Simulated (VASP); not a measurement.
Wanted: the native input for a VASP 6.6.1 run.

| Item | Value |
| --- | --- |
| Task | relaxation of cell and atoms |
| Functional | r2SCAN |
| Potentials or basis | VASP PAW PBE potentials, release 64 (Na_pv) |
| Cutoff | 600 eV |
| k mesh | 10 × 10 × 10 |
| Occupations | fermi-dirac, width 0.1 eV |
| Spin | no spin polarisation |
| Dipole correction | no |
| Further INCAR settings | ALGO = Normal; EDIFF = 1e-07; IBRION = 2; EDIFFG = -0.01; NSW = 80; ISIF = 3 |

The system is Na.

```
Na
1.0
     0.00000    2.66158    2.66158
     2.66158    0.00000    2.66158
     2.66158    2.66158    0.00000
Na
1
Cartesian
  0.0000 0.0000 0.0000
```

This isn't the form of Na at room conditions, which is bcc.

One way to write it, as run:

POSCAR

```
Na
1.0
    0.0000000000      2.6615832179      2.6615832179
    2.6615832179      0.0000000000      2.6615832179
    2.6615832179      2.6615832179      0.0000000000
Na
1
Direct
    0.0000000000      0.0000000000      0.0000000000
```

INCAR.step1

```
SYSTEM = Na
  PREC = Accurate
  ENCUT = 600
  ISMEAR = -1
  SIGMA = 0.1
  LREAL = .FALSE.
  LASPH = .TRUE.
  NELM = 80
  GGA = PE
  ALGO = Normal
  EDIFF = 1E-4
  LWAVE = .TRUE.
  LCHARG = .FALSE.
```

INCAR.step2

```
SYSTEM = Na
  PREC = Accurate
  ENCUT = 600
  EDIFF = 1E-7
  ISMEAR = -1
  SIGMA = 0.1
  LREAL = .FALSE.
  LASPH = .TRUE.
  NELM = 80
  ALGO = Normal
  ISIF = 3
  LWAVE = .FALSE.
  LCHARG = .FALSE.
  METAGGA = R2SCAN
  LMIXTAU = .TRUE.
  IBRION = 2
  NSW = 80
  EDIFFG = -0.01
  ISTART = 1
```

KPOINTS

```
Automatic mesh
0
G
  10 10 10
  0 0 0
```

Potentials or basis: VASP PAW PBE potentials, release 64 (Na_pv).

Launch:

```console
$ cat potpaw_PBE.64/Na_pv/POTCAR > POTCAR
$ cp INCAR.step1 INCAR
$ mpirun -np 1 vasp_std > vasp.out
$ cp INCAR.step2 INCAR
$ mpirun -np 1 vasp_std > vasp.out
```

Results of the run:

```
Relaxed volume                        : 37.12 Å³/atom
Relaxed cell                          : a = 3.744 Å, b = 3.744 Å, c = 3.744 Å, α = 60.00°, β = 60.00°, γ = 60.00°
Space group after relaxing (to 0.1 Å) : Fm-3m (No. 225)
Energy gained by relaxing             : 0.3 meV/atom
Ionic steps                           : 3
Pressure after relaxing               : 0.0 GPa
Band gap on the k mesh                : zero (an odd number of electrons rules out a gap without spin polarisation)
```

Caveat: the PAW data sets were made with another functional, which shifts forces and pressure a little.

It took 3 min on 1 thread of Intel Xeon 8481C (shared host), peak memory 0.18 GiB.
